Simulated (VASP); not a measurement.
Write the native input for VASP 6.6.1 that does the following.

| Quantity | Value |
| --- | --- |
| Task | electric field gradients |
| Functional | r2SCAN |
| Potentials or basis | VASP PAW PBE potentials, release 64 (Si, N) |
| Cutoff | 520 eV |
| k mesh | 4 × 4 × 4 |
| Occupations | fermi-dirac, width 0.02 eV |
| Spin | no spin polarisation |
| Dipole correction | no |
| Further INCAR settings | LREAL = Auto; ALGO = Normal; EDIFF = 1e-08; NBANDS = 84 |

Crystal: Si3N4.

```
Si N
1.0
     7.78090    0.00000    0.00000
    -3.89045    6.73846    0.00000
     0.00000    0.00000    5.64070
Si N
12 16
Direct
  0.08237 0.51196 0.69029
  0.48804 0.57041 0.69029
  0.42959 0.91763 0.69029
  0.51196 0.08237 0.19029
  0.57041 0.48804 0.19029
  0.91763 0.42959 0.19029
  0.25353 0.16751 0.48294
  0.83249 0.08602 0.48294
  0.91398 0.74647 0.48294
  0.16751 0.25353 0.98294
  0.08602 0.83249 0.98294
  0.74647 0.91398 0.98294
  0.00000 0.00000 0.48380
  0.00000 0.00000 0.98380
  0.33333 0.66667 0.63289
  0.66667 0.33333 0.13289
  0.65569 0.61010 0.46313
  0.38990 0.04559 0.46313
  0.95441 0.34431 0.46313
  0.61010 0.65569 0.96313
  0.04559 0.38990 0.96313
  0.34431 0.95441 0.96313
  0.31547 0.31871 0.72954
  0.68129 0.99677 0.72954
  0.00323 0.68453 0.72954
  0.31871 0.31547 0.22954
  0.99677 0.68129 0.22954
  0.68453 0.00323 0.22954
```

One way to write it, as run:

POSCAR

```
Si3N4
1.0
    7.7809000000      0.0000000000      0.0000000000
   -3.8904500000      6.7384570643      0.0000000000
    0.0000000000      0.0000000000      5.6407000000
Si N
12 16
Direct
    0.0823732094      0.5119633401      0.6902919565
    0.4880366599      0.5704098692      0.6902919565
    0.4295901308      0.9176267906      0.6902919565
    0.5119633401      0.0823732094      0.1902919565
    0.5704098692      0.4880366599      0.1902919565
    0.9176267906      0.4295901308      0.1902919565
    0.2535280066      0.1675064803      0.4829396641
    0.8324935197      0.0860215263      0.4829396641
    0.9139784737      0.7464719934      0.4829396641
    0.1675064803      0.2535280066      0.9829396641
    0.0860215263      0.8324935197      0.9829396641
    0.7464719934      0.9139784737      0.9829396641
    0.0000000000      0.0000000000      0.4837973429
    0.0000000000      0.0000000000     -0.0162026571
    0.3333333333      0.6666666667      0.6328892102
    0.6666666667      0.3333333333      0.1328892102
    0.6556871403      0.6101016684      0.4631328474
    0.3898983316      0.0455854719      0.4631328474
    0.9544145281      0.3443128597      0.4631328474
    0.6101016684      0.6556871403      0.9631328474
    0.0455854719      0.3898983316      0.9631328474
    0.3443128597      0.9544145281      0.9631328474
    0.3154738124      0.3187076324      0.7295400144
    0.6812923676      0.9967661800      0.7295400144
    0.0032338200      0.6845261876      0.7295400144
    0.3187076324      0.3154738124      0.2295400144
    0.9967661800      0.6812923676      0.2295400144
    0.6845261876      0.0032338200      0.2295400144
```

INCAR.step1

```
SYSTEM = Si3N4
PREC     = Accurate       ! precision mode
ENCUT    = 520            ! plane-wave cutoff, eV
ISMEAR   = -1             ! smearing method
SIGMA    = 0.02           ! smearing width, eV
LREAL    = Auto         
LASPH    = .True.         ! aspherical terms in the spheres
NELM     = 100            ! most SCF steps
NBANDS   = 84             ! bands
GGA      = PE             ! functional
ALGO     = Normal         ! electronic algorithm
EDIFF    = 1E-4           ! SCF threshold, eV
LWAVE    = .True.         ! write WAVECAR
LCHARG   = .False.        ! write CHGCAR
```

INCAR.step2

```
SYSTEM = Si3N4
PREC     = Accurate       ! precision mode
ENCUT    = 520            ! plane-wave cutoff, eV
EDIFF    = 1E-8           ! SCF threshold, eV
ISMEAR   = -1             ! smearing method
SIGMA    = 0.02           ! smearing width, eV
LREAL    = Auto         
LASPH    = .True.         ! aspherical terms in the spheres
NELM     = 100            ! most SCF steps
ALGO     = Normal         ! electronic algorithm
ISIF     = 2              ! what is computed and relaxed
LWAVE    = .False.        ! write WAVECAR
LCHARG   = .False.        ! write CHGCAR
METAGGA  = R2SCAN         ! meta-GGA
LMIXTAU  = .True.       
LEFG     = .True.       
NBANDS   = 84             ! bands
ISTART   = 1
```

KPOINTS

```
regular mesh
0
Gamma
  4 4 4
  0 0 0
```

Potentials or basis: VASP PAW PBE potentials, release 64 (Si, N).

Launch:

```console
$ cat potpaw_PBE.64/Si/POTCAR potpaw_PBE.64/N/POTCAR > POTCAR
$ cp INCAR.step1 INCAR
$ mpirun -np 1 vasp_std > vasp.out
$ cp INCAR.step2 INCAR
$ mpirun -np 1 vasp_std > vasp.out
```

It gave:

The pressure is -3.1 GPa and the largest force is 0.176 eV/Å. The band gap on the k mesh is 5.29 eV, indirect (least direct gap 5.35 eV).

Caveat: without QUAD_EFG the Cq values of the log hold for a quadrupole moment of 1 mb, not for the nuclei; the PAW data sets were made with another functional, which shifts forces and pressure a little.

Run time: 24 min on 1 thread of AMD EPYC 9R45 96-Core Processor (Zen 5) (shared host), peak memory 0.49 GiB.
